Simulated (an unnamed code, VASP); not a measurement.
**One calculation of Eu2CoSi3, two programs**

The input INCAR:

```
PREC = Accurate ; ENCUT = 520
EDIFF = 1E-7 ; ISMEAR = -1
SIGMA = 0.05 ; LREAL = False
LASPH = True ; NELM = 150
ALGO = Normal ; ISIF = 2
LWAVE = False ; LCHARG = False
ISPIN = 2 ; MAGMOM = 7 7 2 0 0 0
LORBIT = 11 ; LMAXMIX = 6
GGA = PE ; NBANDS = 40
```

File KPOINTS:

```
regular mesh
0
Gamma
  8 8 3
```

The input POSCAR:

```
Eu2CoSi3
1.0
    4.0598039371      0.0000000000      0.0000000000
   -2.0299019686      3.5158933440      0.0000000000
    0.0000000000      0.0000000000      8.8896642542
Eu Co Si
2 1 3
Direct
    0.6666666667      0.3333333333      0.2602240000
    0.6666666667      0.3333333333      0.7397760000
    0.0000000000      0.0000000000      0.5000000000
    0.3333333333      0.6666666667      0.0000000000
    0.3333333333      0.6666666667      0.5000000000
    0.0000000000      0.0000000000      0.0000000000
```

The input input.yaml:

```yaml
crystal:
  lattice:
    - [4.0598039371, 0.0, 0.0]
    - [-2.0299019686, 3.515893344, 0.0]
    - [0.0, 0.0, 8.8896642542]
  atoms:
    - { symbol: Eu, position: [0.6666666667, 0.3333333333, 0.260224], spin: 7.0 }
    - { symbol: Eu, position: [0.6666666667, 0.3333333333, 0.739776], spin: 7.0 }
    - { symbol: Co, position: [0.0, 0.0, 0.5], spin: 2.0 }
    - { symbol: Si, position: [0.3333333333, 0.6666666667, 0.0] }
    - { symbol: Si, position: [0.3333333333, 0.6666666667, 0.5] }
    - { symbol: Si, position: [0.0, 0.0, 0.0] }
hamiltonian:
  xc: pbe
  pseudopotentials: { kind: paw }
magnetization:
  spin_polarized: true
kpoints:
  mp_grid: { grid: [8, 8, 3] }
scf:
  occupations: { method: fermi_dirac, width: 0.05 }
output:
  forces: true
  stress: true
  eigenvalues: true
  write_density: true
  write_potential: true
  elf: true
  volumetric_format: npy
```

Alike in both runs: task single point; functional PBE; k mesh 8 × 8 × 3; occupations fermi-dirac, width 0.05 eV; collinear spin.

|  | VASP | unnamed code |
| --- | --- | --- |
| version | VASP 6.6.1 | unnamed code |
| potentials or method | VASP PAW PBE potentials, release 64 (Eu, Co, Si) | unnamed-code PAW |
| plane-wave cutoff (eV) | 520 | 420 |
| valence electrons in the cell | 55 | 63 |

|  | VASP | unnamed code | unnamed code less VASP |
| --- | --- | --- | --- |
| gap on the k mesh at the Fermi level (eV) | none | none | - |
| pressure (GPa) | -3.5 | -3.3 | +0.16 |
| traceless stress, the component that is largest in VASP (GPa) | 0.35 | 0.42 | +0.066 |
| rms of the force components (eV/Å) | 0.009 | 0.009 | -0.0003 |
| net moment per atom (μB) | 2.26 | 2.26 | +0.001 |
| size of the moment on the site where the two differ most (μB) | 6.46 | 6.65 | +0.192 |

Site moments also hang on the region over which each program counts them. Atom by atom the forces differ by 0.000 eV/Å (rms over components). A gap of «none» marks a metal or a gap that the smearing closes. VASP's potentials hold 55 valence electrons a cell and the unnamed code's 63, so a difference there can come from the potentials and not from the codes.

Spin-orbit coupling is off throughout.

Cost of the runs:

- unnamed code: 25 s of wall time on 2 threads of an Arm Neoverse V2, started by `dft run input.yaml --threads 2 --pin off --max-ram 5120MiB --backend cpu --events-out ev --progress --plain --runs-dir out`.

Each time is that of a single run on a shared host, so it is rough. A run may also have computed things that aren't shown. The unnamed code was a development build. These times show the scale of the cost.
